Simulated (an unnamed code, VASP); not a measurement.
Mg3SnO: VASP beside the unnamed code

```xyz
5
Lattice="4.3451 0.0000 0.0000 0.0000 4.3451 0.0000 0.0000 0.0000 4.3451" Properties=species:S:1:pos:R:3 pbc="T T T"
Sn    0.0000    0.0000    0.0000
O     2.1726    2.1726    2.1726
Mg    2.1726    2.1726    0.0000
Mg    2.1726    0.0000    2.1726
Mg    0.0000    2.1726    2.1726
```

Alike in both runs: task single point; functional PBE; k mesh 6 × 6 × 6; occupations fermi-dirac, width 0.02 eV; no spin polarisation.

|  | VASP | unnamed code |
| --- | --- | --- |
| version | VASP 6.6.1 | unnamed code |
| potentials or method | VASP PAW PBE potentials, release 64 (Sn_d, O, Mg) | plane waves, PAW |
| plane-wave cutoff (eV) | 520 | 420 |
| valence electrons in the cell | 26 | 50 |

The unnamed code gave:

- pressure (GPa): 2.3

Estimate VASP's values.

pressure (GPa): 2.0.

The functional is the same, so the differences come from potentials, cutoffs and numerics. VASP's potentials hold 26 valence electrons a cell and the unnamed code's 50, so a difference there can come from the potentials and not from the codes.

How long it took:

|  | VASP | unnamed code |
| --- | --- | --- |
| wall time | not given | 2.2 s |
| run on | 1 core | 2 threads |
| processor | Intel Xeon 8259CL | AMD EPYC 7R13 (Zen 3) |
| launch command | `mpirun -np 1 vasp_std > vasp.out` | `dft run input.yaml --threads 2 --pin off --max-ram 29491MiB --backend cpu --events-out ev --progress --plain --runs-dir out` |

Each run was timed once on a shared host, so it is rough. A run may also have computed things that aren't shown. The unnamed code was a development build. These times show the scale of the cost.
